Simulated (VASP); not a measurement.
# AlGa3N4 (R3m) in VASP: a series of runs, part 4 of 4

VASP 6.6.1.

## Step 5: Single point, LDA (12.58 Å³/atom)

This run uses another cell than the first one, of 12.58 Å³/atom.

File INCAR:

```
PREC     = Accurate       # precision mode
ENCUT    = 520            # plane-wave cutoff, eV
EDIFF    = 1E-7           # SCF threshold, eV
ISMEAR   = 0              # smearing method
SIGMA    = 0.05           # smearing width, eV
LREAL    = F              # projectors in reciprocal space
LASPH    = T              # aspherical terms in the spheres
NELM     = 100            # most SCF steps
ALGO     = Normal         # electronic algorithm
ISIF     = 2              # what is computed and relaxed
LWAVE    = F              # write WAVECAR
LCHARG   = F              # write CHGCAR
GGA      = CA             # functional
NBANDS   = 41             # bands
```

File KPOINTS:

```
Automatic mesh
0
Gamma
  6 6 6
```

File POSCAR:

```
AlGa3N4
1.0
    4.6555499388      0.1433379347      0.1433379347
    0.1433379347      4.6555499388      0.1433379347
    0.1433379347      0.1433379347      4.6555499388
Al Ga N
1 3 4
Direct
    0.0000000000      0.0000000000      0.0000000000
    0.5000000000      0.5000000000      0.0000000000
    0.5000000000      0.0000000000      0.5000000000
    0.0000000000      0.5000000000      0.5000000000
    0.7548078379      0.7548078379      0.2451921621
    0.7548078379      0.2451921621      0.7548078379
    0.2451921621      0.7548078379      0.7548078379
    0.2451921621      0.2451921621      0.2451921621
```

Potentials or basis: VASP PAW LDA potentials, release 64 (Al, Ga_d, N).

Started as:

```console
$ cat potpaw_LDA.64/Al/POTCAR potpaw_LDA.64/Ga_d/POTCAR potpaw_LDA.64/N/POTCAR > POTCAR
$ mpirun -np 1 vasp_std > vasp.out
```

OUTCAR:

```text
PREC = Accurate
   ENCUT = 520
   EDIFF = 1E-7
   ISMEAR = 0
   LREAL = F
   LASPH = T
   NELM = 100
   ISIF = 2
   GGA = CA

 ion  position               nearest neighbor table
   1  0.000  0.000  0.000-   5 1.94   6 1.94   7 1.94   8 2.10
   2  0.500  0.500  0.000-   6 1.99   7 1.99   8 1.99   5 2.15
   3  0.500  0.000  0.500-   5 1.99   7 1.99   8 1.99   6 2.15
   4  0.000  0.500  0.500-   5 1.99   6 1.99   8 1.99   7 2.15
   5  0.755  0.755  0.245-   1 1.94   3 1.99   4 1.99   2 2.15
   6  0.755  0.245  0.755-   1 1.94   2 1.99   4 1.99   3 2.15
   7  0.245  0.755  0.755-   1 1.94   2 1.99   3 1.99   4 2.15
   8  0.245  0.245  0.245-   3 1.99   4 1.99   2 1.99   1 2.10

  LATTYP: Found a trigonal (rhomboedric) cell.
 ALAT       =     4.6599610256
 COS(alpha) =     0.0624068531

  Lattice vectors:

 A1 = (   4.6555499388,   0.1433379347,   0.1433379347)
 A2 = (   0.1433379347,   4.6555499388,   0.1433379347)
 A3 = (   0.1433379347,   0.1433379347,   4.6555499388)

Analysis of symmetry for initial positions (statically):
[... 194 lines left out ...]
  band No.  band energies     occupation
      1     -10.7309      2.00000
      2     -10.1741      2.00000
      3     -10.0754      2.00000
      4     -10.0754      2.00000
      5      -9.3025      2.00000
      6      -9.2928      2.00000
[... 1045 lines left out ...]
     40      13.1600      0.00000
     41      13.2850      0.00000

 [... further k-points ...]

------------------------ aborting loop because EDIFF is reached ----------------------------------------

  FORCE on cell =-STRESS in cart. coord.  units (eV):
  Direction    XX          YY          ZZ          XY          YZ          ZX
  --------------------------------------------------------------------------------------
  -------------------------------------------------------------------------------------
  Total      -12.4627768    -12.4627768    -12.4627768     -4.7353031     -4.7353031     -4.7353031
  in kB     -198.4375351   -198.4375351   -198.4375351    -75.3974719    -75.3974719    -75.3974719
  external PRESSURE =    -198.4375351 kB  Pullay stress =       0.0000000 kB

 VOLUME and BASIS-vectors are now :
 -----------------------------------------------------------------------------
  energy-cutoff  :      520.00
  volume of cell :      100.62
      direct lattice vectors                 reciprocal lattice vectors
     4.655549939  0.143337935  0.143337935     0.215193189 -0.006427603 -0.006427603
     0.143337935  4.655549939  0.143337935    -0.006427603  0.215193189 -0.006427603
     0.143337935  0.143337935  4.655549939    -0.006427603 -0.006427603  0.215193189

 POSITION                                       TOTAL-FORCE (eV/Angst)
 -----------------------------------------------------------------------------------
      0.00000      0.00000      0.00000         0.006096      0.006096      0.006096
      2.39944      2.39944      0.14334        -0.004081     -0.004081     -0.026882
      2.39944      0.14334      2.39944        -0.004081     -0.026882     -0.004081
      0.14334      2.39944      2.39944        -0.026882     -0.004081     -0.004081
      3.65738      3.65738      1.35789         0.027165      0.027165      0.030745
      3.65738      1.35789      3.65738         0.027165      0.030745      0.027165
      1.35789      3.65738      3.65738         0.030745      0.027165      0.027165
      1.21180      1.21180      1.21180        -0.056127     -0.056127     -0.056127
 -----------------------------------------------------------------------------------
    total drift:                               -0.000119     -0.000119     -0.000118

  FREE ENERGIE OF THE ION-ELECTRON SYSTEM (eV)
  ---------------------------------------------------
  free  energy   TOTEN  =       -56.7405727792 eV

  energy  without entropy=      -56.7405727792  energy(sigma->0) =      -56.74057278
```

OSZICAR:

```text
N       E                     dE             d eps       ncg     rms          rms(c)
DAV:   1     0.614394204849E+03    0.61439E+03   -0.28201E+04  2952   0.244E+03
DAV:   2     0.499634064452E+02   -0.56443E+03   -0.52694E+03  2800   0.629E+02
DAV:   3    -0.567815322302E+02   -0.10674E+03   -0.10349E+03  2992   0.190E+02
DAV:   4    -0.645963520971E+02   -0.78148E+01   -0.77346E+01  3603   0.535E+01
DAV:   5    -0.647775181371E+02   -0.18117E+00   -0.18087E+00  3088   0.823E+00    0.148E+01
DAV:   6    -0.567724711232E+02    0.80050E+01   -0.27493E+01  4606   0.547E+01    0.472E+00
DAV:   7    -0.568668075275E+02   -0.94336E-01   -0.31640E+00  3124   0.105E+01    0.367E+00
DAV:   8    -0.567904240729E+02    0.76383E-01   -0.80386E-01  4455   0.599E+00    0.145E+00
DAV:   9    -0.567392837353E+02    0.51140E-01   -0.19157E-01  3928   0.484E+00    0.541E-01
DAV:  10    -0.567406810627E+02   -0.13973E-02   -0.22174E-02  3146   0.864E-01    0.237E-01
DAV:  11    -0.567405896173E+02    0.91445E-04   -0.35186E-03  3808   0.572E-01    0.413E-02
DAV:  12    -0.567405694994E+02    0.20118E-04   -0.45314E-04  3864   0.203E-01    0.202E-02
DAV:  13    -0.567405736208E+02   -0.41214E-05   -0.40176E-05  3400   0.406E-02    0.129E-02
DAV:  14    -0.567405727842E+02    0.83664E-06   -0.73791E-06  4032   0.437E-02    0.247E-03
DAV:  15    -0.567405727864E+02   -0.21937E-08   -0.15014E-06  4012   0.126E-02    0.153E-03
DAV:  16    -0.567405727792E+02    0.71796E-08   -0.11967E-07  2128   0.529E-03
   1 F= -.56740573E+02 E0= -.56740573E+02  d E =-.157075E-14
```

It took 1.7 min on 1 thread of Oxide Virtual Turin-like, shared host; peak memory 0.21 GiB.

What came out:

```
Free energy            : -56.7406 eV
Pressure               : -19.8 GPa
Largest force          : 0.097 eV/Å
Band gap on the k mesh : 1.24 eV
```

Forces in eV/Å, atoms in the order of the input:
```
Al   0.006  0.006  0.006
Ga  -0.004 -0.004 -0.027
Ga  -0.004 -0.027 -0.004
Ga  -0.027 -0.004 -0.004
N    0.027  0.027  0.031
N    0.027  0.031  0.027
N    0.031  0.027  0.027
N   -0.056 -0.056 -0.056
```

Stress tensor (GPa, compression positive):
```
-19.84  -7.54  -7.54
 -7.54 -19.84  -7.54
 -7.54  -7.54 -19.84
```

Levels at points of the mesh, in eV from the valence-band top:
| k point | band 28 | band 29 | band 30 | band 31 | band 32 | band 33 | band 34 | band 35 |
| --- | --- | --- | --- | --- | --- | --- | --- | --- |
| (0.00, 0.00, 0.00) | -1.96 | -0.37 | 0.00 | 0.00 | 1.24 | 3.02 | 3.02 | 3.14 |
| (0.50, 0.00, 0.00) | -1.64 | -1.44 | -1.17 | -0.94 | 4.05 | 4.11 | 5.54 | 5.66 |
| (0.50, 0.50, 0.00) | -1.05 | -1.01 | -0.82 | -0.62 | 5.21 | 5.29 | 5.59 | 6.57 |
| (0.50, 0.50, 0.50) | -0.90 | -0.81 | -0.47 | -0.47 | 3.62 | 3.62 | 4.15 | 5.35 |

Caveat: the cell stands under tension.

## Step 6: Single point, LDA (12.58 Å³/atom)

This run uses another cell than the first one, of 12.58 Å³/atom.

File INCAR:

```
SYSTEM = AlGa3N4
ALGO = Normal ; EDIFF = 1E-7
ENCUT = 520 ; ISIF = 2
ISMEAR = 0 ; LASPH = .TRUE.
LCHARG = .FALSE. ; LREAL = .FALSE.
LWAVE = .FALSE. ; NBANDS = 41
NELM = 60 ; PREC = Accurate
SIGMA = 0.05
```

File KPOINTS:

```
k-points
0
G
  6 6 6
  0 0 0
```

POSCAR, as its differences from that of step 5:

```diff
@@ -2,5 +2,5 @@
 1.0
-    4.6555499388      0.1433379347      0.1433379347
-    0.1433379347      4.6555499388      0.1433379347
-    0.1433379347      0.1433379347      4.6555499388
+    4.6687018502      0.2912466837      0.2912466837
+    0.2912466837      4.6687018502      0.2912466837
+    0.2912466837      0.2912466837      4.6687018502
 Al Ga N
```

Potentials or basis: VASP PAW LDA potentials, release 64 (Al, Ga_d, N).

Started as:

```console
$ cat potpaw_LDA.64/Al/POTCAR potpaw_LDA.64/Ga_d/POTCAR potpaw_LDA.64/N/POTCAR > POTCAR
$ mpirun -np 1 vasp_std > vasp.out
```

It took 3.1 min on 1 thread of Oxide Virtual Turin-like, shared host; peak memory 0.2 GiB.

The run converged. Its results:

```yaml
Free_energy: -55.4993 eV
Pressure: -15.3 GPa
Largest_force: 0.463 eV/Å
Band_gap_on_the_k_mesh: 0.51 eV
```

Forces on the atoms (eV/Å):
```
Al  -0.201 -0.201 -0.201
Ga  -0.236 -0.236 -0.246
Ga  -0.236 -0.246 -0.236
Ga  -0.246 -0.236 -0.236
N    0.269  0.269  0.265
N    0.269  0.265  0.269
N    0.265  0.269  0.269
N    0.118  0.118  0.118
```

Stress tensor (GPa, compression positive):
```
-15.27 -14.03 -14.03
-14.03 -15.27 -14.03
-14.03 -14.03 -15.27
```

Levels at points of the mesh, in eV from the valence-band top:
| k point | band 27 | band 28 | band 29 | band 30 | band 31 | band 32 | band 33 | band 34 | band 35 | band 36 |
| --- | --- | --- | --- | --- | --- | --- | --- | --- | --- | --- |
| (0.00, 0.00, 0.00) | -1.83 | -1.81 | -0.92 | 0.00 | 0.00 | 0.51 | 2.56 | 2.56 | 2.84 | 5.89 |
| (0.50, 0.00, 0.00) | -3.05 | -2.05 | -1.88 | -1.08 | -0.84 | 3.41 | 3.48 | 4.93 | 5.26 | 6.86 |
| (0.50, 0.50, 0.00) | -2.88 | -1.28 | -1.22 | -0.82 | -0.62 | 4.31 | 4.53 | 4.99 | 5.91 | 6.46 |
| (0.50, 0.50, 0.50) | -1.12 | -1.12 | -0.98 | -0.31 | -0.31 | 3.06 | 3.06 | 3.80 | 5.53 | 7.21 |

Caveat: the cell stands under tension; semilocal functionals underestimate gaps, and a narrow one can read as zero.

## Step 7: The runs side by side

| potentials or basis | cell | cutoff (eV) | gap on the mesh (eV) | pressure (GPa) | largest force (eV/Å) |
| --- | --- | --- | --- | --- | --- |
| VASP PAW LDA potentials, release 64 (Al, Ga_d, N_h) | a = 4.632 Å, angles 82.7°, 8 atoms | 1330 | 0.66 | -10.9 | 0.23 |
| VASP PAW LDA potentials, release 64 (Al, Ga_d, N_h) | a = 4.446 Å, angles 84.6°, 8 atoms | 1330 | 1.72 | 6.0 | 0.98 |
| VASP PAW LDA potentials, release 64 (Al, Ga_d, N_h) | a = 4.519 Å, angles 82.7°, 8 atoms | 1330 | 0.99 | 1.3 | 0.67 |
| VASP PAW LDA potentials, release 64 (Al, Ga_d, N) | a = 4.660 Å, angles 86.4°, 8 atoms | 520 | 1.24 | -19.8 | 0.10 |
| VASP PAW LDA potentials, release 64 (Al, Ga_d, N) | a = 4.687 Å, angles 82.7°, 8 atoms | 520 | 0.51 | -15.3 | 0.46 |

Alike in all rows: task single point; level LDA; no spin polarisation; k mesh 6 × 6 × 6; smearing gaussian 0.05 eV.

Caveats: the cell stands under tension (at least some runs); semilocal functionals underestimate gaps, and a narrow one can read as zero (at least some runs); the cell stands under pressure (at least some runs).

Absolute energies hang on the potentials; compare differences alone.
